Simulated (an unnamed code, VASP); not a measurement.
# One calculation of Si16B, two programs

Contents of INCAR:

```
ALGO = Normal
EDIFF = 1E-7
EDIFFG = -0.08
ENCUT = 520
GGA = PE
IBRION = 2
ISIF = 2
ISMEAR = -1
ISPIN = 2
IVDW = 12
KPAR = 2
LASPH = T
LCHARG = F
LORBIT = 11
LREAL = Auto
LWAVE = F
MAGMOM = 0 0 0 0 0 0 0 0 0 0 0 0 0 0 0 0 1
NELM = 150
NSW = 45
PREC = Accurate
SIGMA = 0.02
```

Contents of KPOINTS:

```
k-points
0
Gamma
  2 2 2
```

Contents of POSCAR:

```
Si16B
1.0
    0.0000000000      5.4300000000      5.4300000000
    5.4300000000      0.0000000000      5.4300000000
    5.4300000000      5.4300000000      0.0000000000
Si B
16 1
Direct
    0.0000000000      0.0000000000      0.0000000000
    0.1250000000      0.1250000000      0.1250000000
    0.0000000000      0.0000000000      0.5000000000
    0.1250000000      0.1250000000      0.6250000000
    0.0000000000      0.5000000000      0.0000000000
    0.1250000000      0.6250000000      0.1250000000
    0.0000000000      0.5000000000      0.5000000000
    0.1250000000      0.6250000000      0.6250000000
    0.5000000000      0.0000000000      0.0000000000
    0.6250000000      0.1250000000      0.1250000000
    0.5000000000      0.0000000000      0.5000000000
    0.6250000000      0.1250000000      0.6250000000
    0.5000000000      0.5000000000      0.0000000000
    0.6250000000      0.6250000000      0.1250000000
    0.5000000000      0.5000000000      0.5000000000
    0.6250000000      0.6250000000      0.6250000000
    0.8155240000      0.3085136000      0.8128735000
```

Input for the unnamed code:

```yaml
crystal:
  lattice:
    - [0.0, 5.43, 5.43]
    - [5.43, 0.0, 5.43]
    - [5.43, 5.43, 0.0]
  atoms:
    - { symbol: Si, position: [0.0, 0.0, 0.0] }
    - { symbol: Si, position: [0.125, 0.125, 0.125] }
    - { symbol: Si, position: [0.0, 0.0, 0.5] }
    - { symbol: Si, position: [0.125, 0.125, 0.625] }
    - { symbol: Si, position: [0.0, 0.5, 0.0] }
    - { symbol: Si, position: [0.125, 0.625, 0.125] }
    - { symbol: Si, position: [0.0, 0.5, 0.5] }
    - { symbol: Si, position: [0.125, 0.625, 0.625] }
    - { symbol: Si, position: [0.5, 0.0, 0.0] }
    - { symbol: Si, position: [0.625, 0.125, 0.125] }
    - { symbol: Si, position: [0.5, 0.0, 0.5] }
    - { symbol: Si, position: [0.625, 0.125, 0.625] }
    - { symbol: Si, position: [0.5, 0.5, 0.0] }
    - { symbol: Si, position: [0.625, 0.625, 0.125] }
    - { symbol: Si, position: [0.5, 0.5, 0.5] }
    - { symbol: Si, position: [0.625, 0.625, 0.625] }
    - { symbol: B, position: [0.815524, 0.3085136, 0.8128735], spin: 1.0 }
magnetization:
  spin_polarized: true
basis:
  ecutwfc: 420.0
kpoints:
  mp_grid: { grid: [2, 2, 2] }
hamiltonian:
  xc: pbe
  dispersion: d3bj
  pseudopotentials: { kind: paw, paw: { folder: soft_1 } }
scf:
  occupations: { method: fermi_dirac, width: 0.02 }
  lower_state_search: "off"
relax:
  f_tol: 0.08
  max_steps: 25
  adjacent_minimum: "off"
```

Alike in both runs: task relaxation of the atoms; functional PBE; dispersion D3(BJ); k mesh 2 × 2 × 2; occupations fermi-dirac, width 0.02 eV; collinear spin.

|  | VASP | unnamed code |
| --- | --- | --- |
| version | VASP 6.6.1 | unnamed code |
| potentials or method | VASP PAW PBE potentials, release 64 (Si, B) | scalar-relativistic, plane waves, PAW |
| plane-wave cutoff (eV) | 520 | 420 |
| valence electrons in the cell | 67 | 67 |

```csv
,VASP,unnamed code,unnamed code less VASP
net moment per atom (μB),0.04,0.04,0.000
size of the moment on the site where the two differ most (μB),0.08,0.09,+0.008
```

Site moments also hang on the region over which each program counts them.

The k mesh is coarse, so the values compare programs but aren't converged.

Run times:

- unnamed code: 27 s of wall time on 1 thread of an Intel Xeon 6975P-C (Granite Rapids), started by `dft run input.yaml --threads 1 --pin off --max-ram 3072MiB --backend cpu --events-out ev --progress --plain --runs-dir out`.

Each run was timed once on a shared host, so it is rough. The unnamed code's time covers its whole relaxation, of 3 steps. The unnamed code was a development build. These times show the scale of the cost.
